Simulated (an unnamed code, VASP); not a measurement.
## AgO2: VASP beside the unnamed code

INCAR

```
SYSTEM = AgO2
ALGO     = Normal         ! electronic algorithm
EDIFF    = 1E-6           ! SCF threshold, eV
ENCUT    = 700            ! plane-wave cutoff, eV
GGA      = PE             ! functional
GGA_COMPAT= .FALSE.      
ISIF     = 2              ! what is computed and relaxed
ISMEAR   = 0              ! smearing method
LASPH    = .TRUE.         ! aspherical terms in the spheres
LCHARG   = .FALSE.        ! write CHGCAR
LREAL    = .FALSE.        ! projectors in reciprocal space
LWAVE    = .FALSE.        ! write WAVECAR
NBANDS   = 74             ! bands
NELM     = 120            ! most SCF steps
PREC     = Accurate       ! precision mode
SIGMA    = 0.2            ! smearing width, eV
```

KPOINTS

```
k-points
0
G
  4 4 4
  0 0 0
```

File POSCAR:

```
AgO2
1.0
    5.3826767122      0.0000000000      0.0000000000
    0.0000000000      5.3826767122      0.0000000000
    0.0000000000      0.0000000000      5.3826767122
Ag O
4 8
Direct
    0.5000000000      0.5000000000      0.0000000000
    0.0000000000      0.5000000000      0.5000000000
    0.0000000000      0.0000000000      0.0000000000
    0.5000000000      0.0000000000      0.5000000000
    0.9252975560      0.0747024440      0.5747024440
    0.0747024440      0.9252975560      0.4252975560
    0.5747024440      0.5747024440      0.5747024440
    0.4252975560      0.4252975560      0.4252975560
    0.5747024440      0.9252975560      0.0747024440
    0.4252975560      0.0747024440      0.9252975560
    0.0747024440      0.5747024440      0.9252975560
    0.9252975560      0.4252975560      0.0747024440
```

Input for the unnamed code:

```yaml
crystal:
  lattice:
    - [5.3826767122, 0.0, 0.0]
    - [0.0, 5.3826767122, 0.0]
    - [0.0, 0.0, 5.3826767122]
  atoms:
    - { symbol: Ag, position: [0.5, 0.5, 0.0] }
    - { symbol: Ag, position: [0.0, 0.5, 0.5] }
    - { symbol: Ag, position: [0.0, 0.0, 0.0] }
    - { symbol: Ag, position: [0.5, 0.0, 0.5] }
    - { symbol: O, position: [0.925297556, 0.074702444, 0.574702444] }
    - { symbol: O, position: [0.074702444, 0.925297556, 0.425297556] }
    - { symbol: O, position: [0.574702444, 0.574702444, 0.574702444] }
    - { symbol: O, position: [0.425297556, 0.425297556, 0.425297556] }
    - { symbol: O, position: [0.574702444, 0.925297556, 0.074702444] }
    - { symbol: O, position: [0.425297556, 0.074702444, 0.925297556] }
    - { symbol: O, position: [0.074702444, 0.574702444, 0.925297556] }
    - { symbol: O, position: [0.925297556, 0.425297556, 0.074702444] }
basis:
  ecutwfc: 420
kpoints:
  mp_grid: { grid: [4, 4, 4] }
hamiltonian:
  xc: pbe
scf:
  occupations: { method: gaussian, width: 0.2 }
  lower_state_search: "off"
output:
  forces: true
  stress: true
  eigenvalues: true
```

Alike in both runs: task single point; functional PBE; k mesh 4 × 4 × 4; occupations gaussian, width 0.2 eV; no spin polarisation.

|  | VASP | unnamed code |
| --- | --- | --- |
| version | VASP 6.6.1 | unnamed code |
| potentials or method | VASP PAW PBE potentials, release 64 (Ag_sv_GW, O) | scalar-relativistic, plane waves, PAW |
| plane-wave cutoff (eV) | 700 | 420 |
| valence electrons in the cell | 124 | 124 |

|  | VASP | unnamed code | unnamed code less VASP |
| --- | --- | --- | --- |
| gap on the k mesh at the Fermi level (eV) | none | none | - |
| pressure (GPa) | 0.3 | 0.1 | -0.14 |
| rms of the force components (eV/Å) | 0.124 | 0.004 | -0.1203 |

Atom by atom the forces differ by 0.128 eV/Å (rms over components). A gap of «none» marks a metal or a gap that the smearing closes. One of these differences is far larger than is usual between the two programs; its cause wasn't traced.

Run times:

|  | VASP | unnamed code |
| --- | --- | --- |
| wall time | not given | 4 s |
| run on | 1 core | 1 thread |
| processor | Intel Xeon Platinum 8488C (Sapphire Rapids) | Intel Xeon 6975P-C (Granite Rapids) |
| launch command | `mpirun -np 1 vasp_std > vasp.out` | `dft run input.yaml --threads 1 --pin off --max-ram 2560MiB --backend cpu --events-out ev --progress --plain --runs-dir out` |

Each run was timed once on a host shared with other jobs, which can slow it. A run may also have computed things that aren't shown. The unnamed code was a development build. These times show the scale of the cost.
